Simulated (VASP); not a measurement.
NbC2: relaxation of cell and atoms with PBE

Crystal: NbC2.

```xyz
3
Lattice="3.2064 0.0000 0.0000 -1.6032 2.7768 0.0000 0.0000 0.0000 3.0712" Properties=species:S:1:pos:R:3 pbc="T T T"
Nb    0.0000    0.0000    0.0000
C     0.0000    1.8512    1.5356
C     1.6032    0.9256    1.5356
```

* Program: VASP 6.6.1
* Task: relaxation of cell and atoms
* Functional: PBE
* Potentials or basis: VASP PAW PBE potentials, release 64 (Nb_sv, C)
* Cutoff: 600 eV
* k mesh: 15 × 15 × 14
* Occupations: gaussian, width 0.1 eV
* Spin: no spin polarisation
* Dipole correction: no
* Further INCAR settings: ALGO = Normal; EDIFF = 1e-07; IBRION = 2; EDIFFG = -0.01; NSW = 80; ISIF = 3

```
Relaxed volume                        : 9.05 Å³/atom
Relaxed cell                          : a = 3.178 Å, b = 3.178 Å, c = 3.104 Å, α = 90.00°, β = 90.00°, γ = 120.00°
Space group after relaxing (to 0.1 Å) : P6/mmm (No. 191)
Energy gained by relaxing             : 2.1 meV/atom
Ionic steps                           : 6
Pressure after relaxing               : 0.0 GPa
```

The path:
```csv
step,energy change (eV),largest force (eV/Å),pressure (GPa),volume (Å³)
1,0.0000,0.0000,-0.78,27.34
2,-0.0058,0.0000,0.13,27.17
3,-0.0061,0.0000,0.43,27.11
4,-0.0061,0.0000,0.40,27.11
5,-0.0061,0.0000,-0.52,27.21
6,-0.0062,0.0000,-0.02,27.16
```

Final structure:
```
Nb C
1.0
     3.17843    0.00000    0.00000
    -1.58921    2.75260    0.00000
     0.00000    0.00000    3.10391
Nb C
1 2
Cartesian
  0.0000 0.0000 0.0000
  0.0000 1.8351 1.5520
  1.5892 0.9175 1.5520
```

Levels at points of the mesh, in eV from the Fermi level:
```
           k point  band 8  band 9  band 10  band 11  band 12  band 13
(0.00, 0.00, 0.00)   -4.57   -4.37    -3.28     1.10     1.10     1.39
(0.00, 0.00, 0.50)   -5.14   -3.40    -3.40    -2.07    -1.53    -1.53
```

Wall time 11 min on 1 thread of Intel Xeon 8259CL (shared host), peak memory 0.26 GiB.

Caveat: the highest band is partly filled, so the run has too few bands.
